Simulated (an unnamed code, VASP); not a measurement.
Two plane-wave programs on C

INCAR

```
SYSTEM = C
ALGO     = Normal         ! electronic algorithm
DIPOL    = 0.5 0.5 0.500
EDIFF    = 1E-6           ! SCF threshold, eV
ENCUT    = 520            ! plane-wave cutoff, eV
GGA      = PS             ! functional
IDIPOL   = 3            
ISIF     = 2              ! what is computed and relaxed
ISMEAR   = 0              ! smearing method
LASPH    = .TRUE.         ! aspherical terms in the spheres
LCHARG   = .FALSE.        ! write CHGCAR
LDIPOL   = .TRUE.       
LREAL    = Auto         
LWAVE    = .FALSE.        ! write WAVECAR
NBANDS   = 66             ! bands
NELM     = 100            ! most SCF steps
PREC     = Accurate       ! precision mode
SIGMA    = 0.1            ! smearing width, eV
```

The input KPOINTS:

```
k-points
0
G
  14 5 1
  0 0 0
```

POSCAR

```
C
1.0
    2.4587444254      0.0000000000      0.0000000000
   -1.2289376231      7.6288960467      0.0000000000
    0.0000000000      0.0000000000     25.9064941272
C
24
Direct
    0.6978024571      0.1460681947      0.2895027001
    0.1978373504      0.6461380060      0.2895086763
    0.6848237541      0.6201621047      0.3158218804
    0.1847888608      0.1200922935      0.3158159042
    0.1586778608      0.0681449612      0.3684377840
    0.6587127541      0.5682147725      0.3684437602
    0.1456991578      0.5422388712      0.3947569643
    0.6456642645      0.0421690599      0.3947509881
    0.6195532646      0.9902217277      0.4473728679
    0.1195881579      0.4902915390      0.4473788441
    0.6065745615      0.4643156377      0.4736920482
    0.1065396682      0.9642458264      0.4736860720
    0.0804286683      0.9122984942      0.5263079518
    0.5804635616      0.4123683054      0.5263139280
    0.0674499652      0.3863924042      0.5526271321
    0.5674150720      0.8863225929      0.5526211559
    0.5413040720      0.8343752607      0.6052430357
    0.0413389653      0.3344450719      0.6052490119
    0.5283253690      0.3084691707      0.6315622160
    0.0282904757      0.8083993594      0.6315562398
    0.0021794757      0.7564520271      0.6841781196
    0.5022143690      0.2565218384      0.6841840958
    0.9892007727      0.2305459371      0.7104972999
    0.4891658794      0.7304761259      0.7104913237
```

Input for the unnamed code:

```yaml
crystal:
  lattice:
    - [2.4587444254, 0.0, 0.0]
    - [-1.2289376231, 7.6288960467, 0.0]
    - [0.0, 0.0, 25.9064941272]
  atoms:
    - { symbol: C, position: [0.6978024571, 0.1460681947, 0.2895027001] }
    - { symbol: C, position: [0.1978373504, 0.646138006, 0.2895086763] }
    - { symbol: C, position: [0.6848237541, 0.6201621047, 0.3158218804] }
    - { symbol: C, position: [0.1847888608, 0.1200922935, 0.3158159042] }
    - { symbol: C, position: [0.1586778608, 0.0681449612, 0.368437784] }
    - { symbol: C, position: [0.6587127541, 0.5682147725, 0.3684437602] }
    - { symbol: C, position: [0.1456991578, 0.5422388712, 0.3947569643] }
    - { symbol: C, position: [0.6456642645, 0.0421690599, 0.3947509881] }
    - { symbol: C, position: [0.6195532646, 0.9902217277, 0.4473728679] }
    - { symbol: C, position: [0.1195881579, 0.490291539, 0.4473788441] }
    - { symbol: C, position: [0.6065745615, 0.4643156377, 0.4736920482] }
    - { symbol: C, position: [0.1065396682, 0.9642458264, 0.473686072] }
    - { symbol: C, position: [0.0804286683, 0.9122984942, 0.5263079518] }
    - { symbol: C, position: [0.5804635616, 0.4123683054, 0.526313928] }
    - { symbol: C, position: [0.0674499652, 0.3863924042, 0.5526271321] }
    - { symbol: C, position: [0.567415072, 0.8863225929, 0.5526211559] }
    - { symbol: C, position: [0.541304072, 0.8343752607, 0.6052430357] }
    - { symbol: C, position: [0.0413389653, 0.3344450719, 0.6052490119] }
    - { symbol: C, position: [0.528325369, 0.3084691707, 0.631562216] }
    - { symbol: C, position: [0.0282904757, 0.8083993594, 0.6315562398] }
    - { symbol: C, position: [0.0021794757, 0.7564520271, 0.6841781196] }
    - { symbol: C, position: [0.502214369, 0.2565218384, 0.6841840958] }
    - { symbol: C, position: [0.9892007727, 0.2305459371, 0.7104972999] }
    - { symbol: C, position: [0.4891658794, 0.7304761259, 0.7104913237] }
basis:
  ecutwfc: 420
kpoints:
  mp_grid: { grid: [14, 5, 1] }
hamiltonian:
  xc: pbesol
scf:
  occupations: { method: gaussian, width: 0.1 }
output:
  forces: true
  stress: true
  eigenvalues: true
  write_density: true
  write_potential: true
  elf: true
  volumetric_format: npy
efield:
  axis: 3
  dipole_correction: true
  ramp_width: 0.04
```

Alike in both runs: task single point; functional PBEsol; k mesh 14 × 5 × 1; occupations gaussian, width 0.1 eV; no spin polarisation.

|  | VASP | unnamed code |
| --- | --- | --- |
| version | VASP 6.6.1 | unnamed code |
| potentials or method | VASP PAW PBE potentials, release 64 (C) | scalar-relativistic, plane waves, PAW |
| plane-wave cutoff (eV) | 520 | 420 |
| valence electrons in the cell | 96 | 96 |

```tsv
	VASP	unnamed code	unnamed code less VASP
gap on the k mesh at the Fermi level (eV)	none	none	-
rms of the force components (eV/Å)	0.823	0.830	+0.0068
```

VASP's potentials were made for PBE, not for PBEsol. Atom by atom the forces differ by 0.016 eV/Å (rms over components). A gap of «none» marks a metal or a gap that the smearing closes. The unnamed code's warnings: xc potential rough in thin density.

Cost of the runs:

|  | unnamed code | VASP |
| --- | --- | --- |
| wall time | 186 s | not given |
| run on | 2 threads | 1 core |
| processor | Intel Xeon at 2.5 GHz (Skylake/Cascade Lake) | Intel Xeon 6975P-C (Granite Rapids) |
| launch command | `dft run input.yaml --threads 2 --pin off --max-ram 5120MiB --backend cpu --events-out ev --progress --plain --runs-dir out` | `mpirun -np 1 vasp_std > vasp.out` |

Each run was timed once on a host shared with other jobs, which can slow it. A run may also have computed things that aren't shown. The unnamed code was a development build.
